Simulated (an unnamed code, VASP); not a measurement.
**Two plane-wave programs on Sb**

```
Sb
1.0
     5.98718    0.00000    0.00000
     0.00000    5.98718    0.00000
     0.00000    0.00000    5.98718
Sb
8
Cartesian
  2.9936 2.9936 2.9936
  0.0000 0.0000 0.0000
  1.4968 0.0000 2.9936
  2.9936 1.4968 0.0000
  2.9936 4.4904 0.0000
  4.4904 0.0000 2.9936
  0.0000 2.9936 4.4904
  0.0000 2.9936 1.4968
```

Alike in both runs: functional PBEsol; k mesh 4 × 4 × 4; occupations gaussian, width 0.1 eV; no spin polarisation.

The unnamed code relaxed the structure, and its values are those at the end. VASP's run is a single point on that final structure, the one shown.

```csv
,VASP,unnamed code
version,VASP 6.6.1,unnamed code
potentials or method,"VASP PAW PBE potentials, release 64 (Sb)","scalar-relativistic, plane waves, PAW"
plane-wave cutoff (eV),520,420
valence electrons in the cell,40,120
```

The unnamed code gave:

* gap on the k mesh at the Fermi level (eV): none
* pressure (GPa): -0.4

Which values does VASP return?

gap on the k mesh at the Fermi level (eV): none; pressure (GPa): -0.3.

VASP's potentials were made for PBE, not for PBEsol. A gap of «none» marks a metal or a gap that the smearing closes. VASP's potentials hold 40 valence electrons a cell and the unnamed code's 120, so a difference there can come from the potentials and not from the codes.

Neither program's run includes spin-orbit coupling.
